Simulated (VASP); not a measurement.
# Al2O3 (R-3c) in VASP: further runs

Al2O3 is run at these levels: PBE+D3(BJ); tasks: single point.

Program: VASP 6.6.1. These are calculated values, not measurements. Logs are shortened: lines on timing, memory, paths and dates and some standing lists are left out, and cuts for length are marked.

## 1. The cell of the first run

The structure is trigonal, space group R-3c (No. 167). The conventional cell has a = 4.779 Å, b = 4.779 Å, c = 13.036 Å, α = 90.00°, β = 90.00°, γ = 120.00°. Al (site symmetry 3) has 6 O at 1.86 to 1.98 Å within 2.5 Å. O (site symmetry 2) has 4 Al at 1.86 to 1.98 Å and 12 O at 2.54 to 2.88 Å within 2.9 Å.

## 2. Single point, PBE+D3(BJ)

File INCAR:

```
SYSTEM = Al2O3
ALGO = Normal
EDIFF = 1E-6
ENCUT = 600
GGA = PE
GGA_COMPAT = .FALSE.
ISIF = 2
ISMEAR = 0
IVDW = 12
LASPH = .TRUE.
LCHARG = .FALSE.
LREAL = .FALSE.
LWAVE = .FALSE.
NBANDS = 35
NELM = 120
PREC = Accurate
SIGMA = 0.02
```

File KPOINTS:

```
k-points
0
G
  6 6 6
  0 0 0
```

File POSCAR:

```
Al2O3
1.0
    2.3894869758      1.3795709320      4.3451838781
   -2.3894869758      1.3795709320      4.3451838781
    0.0000000000     -2.7591419141      4.3451838623
Al O
4 6
Direct
    0.3520764427      0.3520764427      0.3520764427
    0.1479235573      0.1479235573      0.1479235573
    0.6479235573      0.6479235573      0.6479235573
    0.8520764427      0.8520764427      0.8520764427
    0.5563832588      0.9436167412      0.2500000000
    0.2500000000      0.5563832588      0.9436167412
    0.9436167412      0.2500000000      0.5563832588
    0.4436167412      0.0563832588      0.7500000000
    0.7500000000      0.4436167412      0.0563832588
    0.0563832588      0.7500000000      0.4436167412
```

Potentials or basis: VASP PAW PBE potentials, release 64 (Al, O).

The run is started by

```bash
$ cat potpaw_PBE.64/Al/POTCAR potpaw_PBE.64/O/POTCAR > POTCAR
$ mpirun -np 1 vasp_std > vasp.out
```

OUTCAR:

```text
SYSTEM = Al2O3
   EDIFF = 1E-6
   ENCUT = 600
   GGA = PE
   ISIF = 2
   ISMEAR = 0
   IVDW = 12
   LASPH = .TRUE.
   LREAL = .FALSE.
   NELM = 120
   PREC = Accurate
 IVDW          = 12

 ion  position               nearest neighbor table
   1  0.352  0.352  0.352-   9 1.86  10 1.86   8 1.86   7 1.98   5 1.98   6 1.98   2 2.66   3 2.80
                             3 2.80   3 2.80   2 3.23   2 3.23   2 3.23
   2  0.148  0.148  0.148-  10 1.86   9 1.86   8 1.86   6 1.98   5 1.98   7 1.98   1 2.66   4 2.80
                             4 2.80   4 2.80   1 3.23   1 3.23   1 3.23
   3  0.648  0.648  0.648-   6 1.86   7 1.86   5 1.86  10 1.98   8 1.98   9 1.98   4 2.66   1 2.80
                             1 2.80   1 2.80   4 3.23   4 3.23   4 3.23
   4  0.852  0.852  0.852-   7 1.86   6 1.86   5 1.86   9 1.98   8 1.98  10 1.98   3 2.66   2 2.80
                             2 2.80   2 2.80   3 3.23   3 3.23   3 3.23
   5  0.556  0.944  0.250-   3 1.86   4 1.86   1 1.98   2 1.98
   6  0.250  0.556  0.944-   3 1.86   4 1.86   2 1.98   1 1.98
   7  0.944  0.250  0.556-   4 1.86   3 1.86   1 1.98   2 1.98
   8  0.444  0.056  0.750-   1 1.86   2 1.86   3 1.98   4 1.98
   9  0.750  0.444  0.056-   1 1.86   2 1.86   4 1.98   3 1.98
  10  0.056  0.750  0.444-   2 1.86   1 1.86   3 1.98   4 1.98

  LATTYP: Found a trigonal (rhomboedric) cell.
 ALAT       =     5.1471824233
 COS(alpha) =     0.5689772336

  Lattice vectors:

 A1 = (   2.3894869758,   1.3795709320,   4.3451838781)
 A2 = (  -2.3894869758,   1.3795709320,   4.3451838781)
 A3 = (   0.0000000000,  -2.7591419141,   4.3451838623)

Analysis of symmetry for initial positions (statically):
=====================================================================
 Subroutine PRICEL returns:
 Original cell was already a primitive cell.

 Routine SETGRP: Setting up the symmetry group for a
 trigonal (rhombohedral) supercell.

 Subroutine GETGRP returns: Found 12 space group operations
 (whereof  6 operations were pure point group operations)
 out of a pool of 12 trial point group operations.

The static configuration has the point symmetry S_6 .
 The point group associated with its full space group is D_3d.

Analysis of symmetry for dynamics (positions and initial velocities):
=====================================================================
 Subroutine PRICEL returns:
 Original cell was already a primitive cell.

 Routine SETGRP: Setting up the symmetry group for a
 trigonal (rhombohedral) supercell.

 Subroutine GETGRP returns: Found 12 space group operations
 (whereof  6 operations were pure point group operations)
 out of a pool of 12 trial point group operations.

The dynamic configuration has the point symmetry S_6 .
 The point group associated with its full space group is D_3d.

 Subroutine INISYM returns: Found 12 space group operations
 (whereof  6 operations are pure point group operations),
 and found     1 'primitive' translations

----------------------------------------------------------------------------------------

                                     Primitive cell

  volume of cell :      85.9425

  direct lattice vectors                    reciprocal lattice vectors
     2.389486976  1.379570932  4.345183878     0.209249937  0.120810507  0.076713287
    -2.389486976  1.379570932  4.345183878    -0.209249937  0.120810507  0.076713287
     0.000000000 -2.759141914  4.345183862     0.000000000 -0.241621016  0.076713285

  length of vectors
     5.147182423  5.147182423  5.147182423     0.253506693  0.253506693  0.253506693

  position of ions in fractional coordinates (direct lattice)
     0.352076443  0.352076443  0.352076443
     0.147923557  0.147923557  0.147923557
     0.647923557  0.647923557  0.647923557
     0.852076443  0.852076443  0.852076443
     0.556383259  0.943616741  0.250000000
     0.250000000  0.556383259  0.943616741
     0.943616741  0.250000000  0.556383259
     0.443616741  0.056383259  0.750000000
     0.750000000  0.443616741  0.056383259
     0.056383259  0.750000000  0.443616741

  ion indices of the primitive-cell ions
   primitive index   ion index
                 1           1
                 2           2
                 3           3
                 4           4
                 5           5
                 6           6
                 7           7
                 8           8
                 9           9
                10          10

----------------------------------------------------------------------------------------

 KPOINTS: k-points

Automatic generation of k-mesh.
 Grid dimensions read from file:
 generate k-points for:    6    6    6

 Generating k-lattice:

  Cartesian coordinates                     Fractional coordinates (reciprocal lattice)
     0.034874990  0.020135085  0.012785548     0.166666667 -0.000000000  0.000000000
    -0.034874990  0.020135085  0.012785548    -0.000000000  0.166666667  0.000000000
     0.000000000 -0.040270169  0.012785548     0.000000000  0.000000000  0.166666667

  Length of vectors
     0.042251115  0.042251115  0.042251115

  Shift w.r.t. Gamma in fractional coordinates (k-lattice)
     0.000000000  0.000000000  0.000000000

 Subroutine IBZKPT returns following result:
 ===========================================

 Found     32 irreducible k-points:

 Following reciprocal coordinates:
            Coordinates               Weight
  0.000000  0.000000  0.000000      1.000000
  0.166667  0.000000 -0.000000      6.000000
  0.333333 -0.000000 -0.000000      6.000000
  0.500000  0.000000  0.000000      3.000000
  0.166667  0.166667 -0.000000      6.000000
  0.333333  0.166667  0.000000     12.000000
[... 16 lines left out ...]
  0.500000  0.500000  0.166667      6.000000
 -0.333333  0.500000  0.166667     12.000000
 [... further k-points ...]
   k-points           NKPTS =     32   k-points in BZ     NKDIM =     32   number of bands    NBANDS=     35
   number of dos      NEDOS =    301   number of ions     NIONS =     10
   total plane-waves  NPLWV =  74088
   dimension x,y,z NGX =    42 NGY =   42 NGZ =   42
   dimension x,y,z NGXF=    84 NGYF=   84 NGZF=   84
   ions per type =               4   6
   NGX,Y,Z   is equivalent  to a cutoff of  13.57, 13.57, 13.57 a.u.
   NGXF,Y,Z  is equivalent  to a cutoff of  27.13, 27.13, 27.13 a.u.
 SYSTEM =  Al2O3
   PREC   = accura    normal or accurate (medium, high low for compatibility)
   ISTART =      0    job   : 0-new  1-cont  2-samecut
   ICHARG =      2    charge: 1-file 2-atom 10-const
   ISPIN  =      1    spin polarized calculation?
   LNONCOLLINEAR =      F non collinear calculations
   LSORBIT =      F    spin-orbit coupling
   LASPH  =      T    aspherical Exc in radial PAW
   ENCUT  =  600.0 eV  44.10 Ry    6.64 a.u.  10.28 10.28 10.28*2*pi/ulx,y,z
   NELM   =    120;   NELMIN=  2; NELMDL= -5     # of ELM steps
   EDIFF  = 0.1E-05   stopping-criterion for ELM
   LREAL  =      F    real-space projection
   EDIFFG = 0.1E-04   stopping-criterion for IOM
   NSW    =      0    number of steps for IOM
   IBRION =     -1    ionic relax: 0-MD 1-quasi-New 2-CG
   NFREE  =      0    steps in history (QN), initial steepest desc. (CG)
   ISIF   =      2    stress and relaxation
   ISYM   =      2    0-nonsym 1-usesym 2-fastsym
   POTIM  = 0.5000    time-step for ionic-motion
   TEBEG  =    0.0;   TEEND  =   0.0 temperature during run
   PSTRESS=    0.0 pullay stress
   NELECT =      48.0000    total number of electrons
   NUPDOWN=      -1.0000    fix difference up-down
   EMIN   =  10.00;   EMAX   =-10.00  energy-range for DOS
   EFERMI =   0.00;   METHOD = LEGACY
   ISMEAR =     0;   SIGMA  =   0.02  broadening in eV -4-tet -1-fermi 0-gaus
   EFERMI_NEDOS =   21; number of points for ismear=-14 and -15
   IALGO  =     38    algorithm
   IMIX   =      4    mixing-type and parameters
     AMIX     =   0.40;   BMIX     =  1.00
     AMIX_MAG =   1.60;   BMIX_MAG =  1.00
  volume/ion in A,a.u.               =       8.59        58.00
  Fermi-wavevector in a.u.,A,eV,Ry     =   1.348194  2.547718 24.730334  1.817628
  Thomas-Fermi vector in A             =   2.475883
   LORBIT       =      0    0 simple, 1 ext, 2 COOP (PROOUT), +10 PAW based schemes
   GGA     = PE    functional components
   LHFCALC =     F    Hartree Fock is set to
   AEXX    =    0.0000 exact exchange contribution
   IVDW    =    12    specifies the selected vdW correction
   LEPSILON=     F    determine dielectric tensor
   LRPA    =     F    only Hartree local field effects (RPA)
 non-spin polarized calculation
 Gauss-broadening in eV      SIGMA  =   0.02
  energy-cutoff  :      600.00
  volume of cell :       85.94
 maximum number of plane-waves:      2916
 NGX is ok and might be reduce to    42

 number of electron      48.0000002 magnetization

 Free energy of the ion-electron system (eV)
  ---------------------------------------------------
  ext. energy  EPLUGINS =         0.00000000
  ---------------------------------------------------
  free energy    TOTEN  =       -74.80829573 eV

  energy without entropy =      -74.80829573  energy(sigma->0) =      -74.80829573

 E-fermi :   6.1971     XC(G=0): -11.6316

 val. band max:        6.0160469734   @ k =   0.0000   0.0000   0.0000
 cond. band min:      12.0973426802   @ k =   0.0000   0.0000   0.0000
 fundamental gap:      6.0812957069
 Fermi energy:         6.1971276699

 k-point     1 :       0.0000    0.0000    0.0000
  band No.  band energies     occupation
      1     -13.1462      2.00000
      2     -10.8512      2.00000
      3     -10.5813      2.00000
      4     -10.5813      2.00000
      5     -10.2681      2.00000
      6     -10.2681      2.00000
[... 27 lines left out ...]
     34      19.4176      0.00000
     35      20.5652      0.00000
[... 843 lines left out ...]
      5     -10.4513      2.00000
      6     -10.2473      2.00000
[... 27 lines left out ...]
     34      19.3604      0.00000
     35      19.4865      0.00000

 [... further k-points ...]

------------------------ aborting loop because EDIFF is reached ----------------------------------------

 Edisp (eV)   -2.34129

 E8    (eV) :    -0.8841

  FORCE on cell =-STRESS in cart. coord.  units (eV):
  Direction    XX          YY          ZZ          XY          YZ          ZX
  --------------------------------------------------------------------------------------
  -------------------------------------------------------------------------------------
  Total      -0.19273    -0.19273    -0.20273     0.00000     0.00000     0.00000
  in kB      -3.59289    -3.59289    -3.77940     0.00000     0.00000     0.00000
  external pressure =       -3.66 kB  Pullay stress =        0.00 kB

 VOLUME and BASIS-vectors are now :
 -----------------------------------------------------------------------------
  energy-cutoff  :      600.00
  volume of cell :       85.94
      direct lattice vectors                 reciprocal lattice vectors
     2.389486976  1.379570932  4.345183878     0.209249937  0.120810507  0.076713287
    -2.389486976  1.379570932  4.345183878    -0.209249937  0.120810507  0.076713287
     0.000000000 -2.759141914  4.345183862     0.000000000 -0.241621016  0.076713285

 POSITION                                       TOTAL-FORCE (eV/Angst)
 -----------------------------------------------------------------------------------
      0.00000     -0.00000      4.58951         0.000000     -0.000000      0.007944
      0.00000     -0.00000      1.92827         0.000000      0.000000     -0.007944
      0.00000     -0.00000      8.44604         0.000000      0.000000     -0.007944
      0.00000     -0.00000     11.10729         0.000000     -0.000000      0.007944
     -0.92529      1.37957      7.60407         0.001475     -0.000000      0.000000
     -0.73210     -1.49111      7.60407        -0.000737      0.001277      0.000000
      1.65739      0.11154      7.60407        -0.000737     -0.001277     -0.000000
      0.92529     -1.37957      5.43148        -0.001475     -0.000000      0.000000
      0.73210      1.49111      5.43148         0.000737     -0.001277     -0.000000
     -1.65739     -0.11154      5.43148         0.000737      0.001277      0.000000
 -----------------------------------------------------------------------------------
    total drift:                               -0.000000      0.000000      0.000000

  FREE ENERGIE OF THE ION-ELECTRON SYSTEM (eV)
  ---------------------------------------------------
  free  energy   TOTEN  =       -77.1495903407 eV

  energy  without entropy=      -77.1495903407  energy(sigma->0) =      -77.14959034
```

Wall time 1.9 min (1 thread of Intel Xeon 8481C, shared host); peak memory 0.3 GiB.

What came out:

* Free energy: -77.1496 eV
* Pressure: -0.4 GPa
* Largest force: 0.008 eV/Å
* Band gap on the k mesh: 6.08 eV
* Dispersion energy per atom: -0.234 eV

Forces in eV/Å, atoms in the order of the input:
```
Al   0.000  0.000  0.008
Al   0.000  0.000 -0.008
Al   0.000  0.000 -0.008
Al   0.000  0.000  0.008
O    0.001  0.000  0.000
O   -0.001  0.001  0.000
O   -0.001 -0.001  0.000
O   -0.001  0.000  0.000
O    0.001 -0.001  0.000
O    0.001  0.001  0.000
```

## 3. Single point, PBE+D3(BJ)

File INCAR:

```
  ALGO = Normal
  EDIFF = 1E-6
  ENCUT = 600
  GGA = PE
  GGA_COMPAT = False
  ISIF = 2
  ISMEAR = 0
  IVDW = 12
  LASPH = True
  LCHARG = False
  LREAL = False
  LWAVE = False
  NBANDS = 35
  NELM = 120
  PREC = Accurate
  SIGMA = 0.02
```

File KPOINTS:

```
k-points
0
Gamma
  6 6 6
```

POSCAR is that of step 2.

Potentials or basis: VASP PAW PBE potentials, release 64 (Al, O).

The run is started by

```bash
$ cat potpaw_PBE.64/Al/POTCAR potpaw_PBE.64/O/POTCAR > POTCAR
$ mpirun -np 1 vasp_std > vasp.out
```

OUTCAR:

```text
EDIFF = 1E-6
   ENCUT = 600
   GGA = PE
   ISIF = 2
   ISMEAR = 0
   IVDW = 12
   LASPH = True
   LREAL = False
   NELM = 120
   PREC = Accurate
 IVDW          = 12

 ion  position               nearest neighbor table
   1  0.352  0.352  0.352-   9 1.86  10 1.86   8 1.86   7 1.98   5 1.98   6 1.98   2 2.66   3 2.80
                             3 2.80   3 2.80   2 3.23   2 3.23   2 3.23
   2  0.148  0.148  0.148-  10 1.86   9 1.86   8 1.86   6 1.98   5 1.98   7 1.98   1 2.66   4 2.80
                             4 2.80   4 2.80   1 3.23   1 3.23   1 3.23
   3  0.648  0.648  0.648-   6 1.86   7 1.86   5 1.86  10 1.98   8 1.98   9 1.98   4 2.66   1 2.80
                             1 2.80   1 2.80   4 3.23   4 3.23   4 3.23
   4  0.852  0.852  0.852-   7 1.86   6 1.86   5 1.86   9 1.98   8 1.98  10 1.98   3 2.66   2 2.80
                             2 2.80   2 2.80   3 3.23   3 3.23   3 3.23
   5  0.556  0.944  0.250-   3 1.86   4 1.86   1 1.98   2 1.98
   6  0.250  0.556  0.944-   3 1.86   4 1.86   2 1.98   1 1.98
   7  0.944  0.250  0.556-   4 1.86   3 1.86   1 1.98   2 1.98
   8  0.444  0.056  0.750-   1 1.86   2 1.86   3 1.98   4 1.98
   9  0.750  0.444  0.056-   1 1.86   2 1.86   4 1.98   3 1.98
  10  0.056  0.750  0.444-   2 1.86   1 1.86   3 1.98   4 1.98

  LATTYP: Found a trigonal (rhomboedric) cell.
[... 1121 lines left out ...]
 [... further k-points ...]

------------------------ aborting loop because EDIFF is reached ----------------------------------------

 Edisp (eV)   -2.34129

 E8    (eV) :    -0.8841

  FORCE on cell =-STRESS in cart. coord.  units (eV):
  Direction    XX          YY          ZZ          XY          YZ          ZX
  --------------------------------------------------------------------------------------
  -------------------------------------------------------------------------------------
  Total      -0.19273    -0.19273    -0.20273     0.00000     0.00000     0.00000
  in kB      -3.59289    -3.59289    -3.77940     0.00000     0.00000     0.00000
  external pressure =       -3.66 kB  Pullay stress =        0.00 kB

 VOLUME and BASIS-vectors are now :
 -----------------------------------------------------------------------------
  energy-cutoff  :      600.00
  volume of cell :       85.94
      direct lattice vectors                 reciprocal lattice vectors
     2.389486976  1.379570932  4.345183878     0.209249937  0.120810507  0.076713287
    -2.389486976  1.379570932  4.345183878    -0.209249937  0.120810507  0.076713287
     0.000000000 -2.759141914  4.345183862     0.000000000 -0.241621016  0.076713285

 POSITION                                       TOTAL-FORCE (eV/Angst)
 -----------------------------------------------------------------------------------
      0.00000     -0.00000      4.58951         0.000000     -0.000000      0.007944
      0.00000     -0.00000      1.92827         0.000000      0.000000     -0.007944
      0.00000     -0.00000      8.44604         0.000000      0.000000     -0.007944
      0.00000     -0.00000     11.10729         0.000000     -0.000000      0.007944
     -0.92529      1.37957      7.60407         0.001475     -0.000000      0.000000
     -0.73210     -1.49111      7.60407        -0.000737      0.001277      0.000000
      1.65739      0.11154      7.60407        -0.000737     -0.001277     -0.000000
      0.92529     -1.37957      5.43148        -0.001475     -0.000000      0.000000
      0.73210      1.49111      5.43148         0.000737     -0.001277     -0.000000
     -1.65739     -0.11154      5.43148         0.000737      0.001277      0.000000
 -----------------------------------------------------------------------------------
    total drift:                               -0.000000      0.000000      0.000000

  FREE ENERGIE OF THE ION-ELECTRON SYSTEM (eV)
  ---------------------------------------------------
  free  energy   TOTEN  =       -77.1495903407 eV

  energy  without entropy=      -77.1495903407  energy(sigma->0) =      -77.14959034
```

OSZICAR:

```text
N       E                     dE             d eps       ncg     rms          rms(c)
DAV:   1     0.252129783769E+03    0.25213E+03   -0.27460E+04  2248   0.146E+03
DAV:   2    -0.684883571599E+02   -0.32062E+03   -0.30846E+03  2847   0.303E+02
DAV:   3    -0.827084650180E+02   -0.14220E+02   -0.14167E+02  2880   0.645E+01
DAV:   4    -0.828223725888E+02   -0.11391E+00   -0.11384E+00  2792   0.661E+00
DAV:   5    -0.828237368574E+02   -0.13643E-02   -0.13641E-02  2842   0.728E-01    0.175E+01
DAV:   6    -0.747447176845E+02    0.80790E+01   -0.28306E+01  2714   0.284E+01    0.595E+00
DAV:   7    -0.747861877385E+02   -0.41470E-01   -0.85840E-01  2733   0.458E+00    0.329E+00
DAV:   8    -0.748040074286E+02   -0.17820E-01   -0.88778E-02  2650   0.229E+00    0.682E-01
DAV:   9    -0.748076563299E+02   -0.36489E-02   -0.22102E-02  2912   0.800E-01    0.314E-01
DAV:  10    -0.748083326363E+02   -0.67631E-03   -0.84519E-04  2509   0.173E-01    0.768E-02
DAV:  11    -0.748082930685E+02    0.39568E-04   -0.37598E-04  2848   0.111E-01    0.230E-02
DAV:  12    -0.748082963078E+02   -0.32394E-05   -0.20688E-05  2560   0.274E-02    0.608E-03
DAV:  13    -0.748082957336E+02    0.57422E-06   -0.36686E-06  2800   0.106E-02
   1 F= -.77149590E+02 E0= -.77149590E+02  d E =-.130760E-39
```

Wall time 2 min (1 thread of Intel Xeon 8481C, shared host); peak memory 0.3 GiB.

What came out:

```yaml
Free_energy: -77.1496 eV
Pressure: -0.4 GPa
Largest_force: 0.008 eV/Å
Band_gap_on_the_k_mesh: 6.08 eV
Dispersion_energy_per_atom: -0.234 eV
```

Forces in eV/Å, atoms in the order of the input:
```
Al   0.000  0.000  0.008
Al   0.000  0.000 -0.008
Al   0.000  0.000 -0.008
Al   0.000  0.000  0.008
O    0.001  0.000  0.000
O   -0.001  0.001  0.000
O   -0.001 -0.001  0.000
O   -0.001  0.000  0.000
O    0.001 -0.001  0.000
O    0.001  0.001  0.000
```

Levels at points of the mesh, in eV from the valence-band top:
```tsv
k point	band 20	band 21	band 22	band 23	band 24	band 25	band 26	band 27	band 28	band 29
(0.00, 0.00, 0.00)	-0.48	-0.48	-0.04	-0.04	0.00	6.08	9.04	10.60	11.44	11.44
(0.50, 0.00, 0.00)	-1.31	-0.89	-0.89	-0.27	-0.27	9.35	9.35	9.53	9.53	11.72
(0.50, 0.50, 0.00)	-1.28	-1.00	-0.90	-0.73	-0.25	9.58	9.59	9.82	10.31	11.06
(0.50, 0.50, 0.50)	-1.97	-0.37	-0.37	-0.37	-0.37	8.55	8.55	11.01	11.01	12.33
```
